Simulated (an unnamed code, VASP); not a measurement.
**One calculation of Zn2SnN2, two programs**

```
Zn Sn N
1.0
     4.10157    0.00000    0.00000
    -2.05079    3.55207    0.00000
     0.00000    0.00000    6.24152
Zn Sn N
2 1 2
Cartesian
  2.0508 1.1840 1.5812
  2.0508 1.1840 4.6603
  0.0000 0.0000 0.0000
  0.0000 2.3680 4.2198
  0.0000 2.3680 2.0217
```

Alike in both runs: task single point; functional PBE; k mesh 6 × 6 × 4; occupations gaussian, width 0.1 eV; no spin polarisation.

|  | VASP | unnamed code |
| --- | --- | --- |
| version | VASP 6.6.1 | unnamed code |
| potentials or method | VASP PAW PBE potentials, release 64 (Zn, Sn_d, N), cutoff 520 eV | scalar-relativistic, plane waves, PAW |
| valence electrons in the cell | 48 | 48 |

|  | VASP | unnamed code | unnamed code less VASP |
| --- | --- | --- | --- |
| gap on the k mesh at the Fermi level (eV) | none | none | - |
| pressure (GPa) | -13.0 | -13.0 | -0.07 |
| traceless stress, the component that is largest in VASP (GPa) | 5.66 | 5.74 | +0.073 |
| rms of the force components (eV/Å) | 0.447 | 0.445 | -0.0015 |

Atom by atom the forces differ by 0.002 eV/Å (rms over components). A gap of «none» marks a metal or a gap that the smearing closes.

Cost of the runs:

|  | VASP | unnamed code |
| --- | --- | --- |
| wall time | not given | 4.7 s |
| run on | 1 core | 1 thread |
| processor | AMD EPYC 7R13 (Zen 3) | Intel Xeon Platinum 8259CL (Skylake/Cascade Lake) |
| launch command | `mpirun -np 1 vasp_std > vasp.out` | `dft run input.yaml --threads 1 --pin off --max-ram 2560MiB --backend cpu --events-out ev --progress --plain --runs-dir out` |

Each time is that of a single run on a host shared with other jobs, which can slow it. A run may also have computed things that aren't shown. The unnamed code was a development build. These times show the scale of the cost.
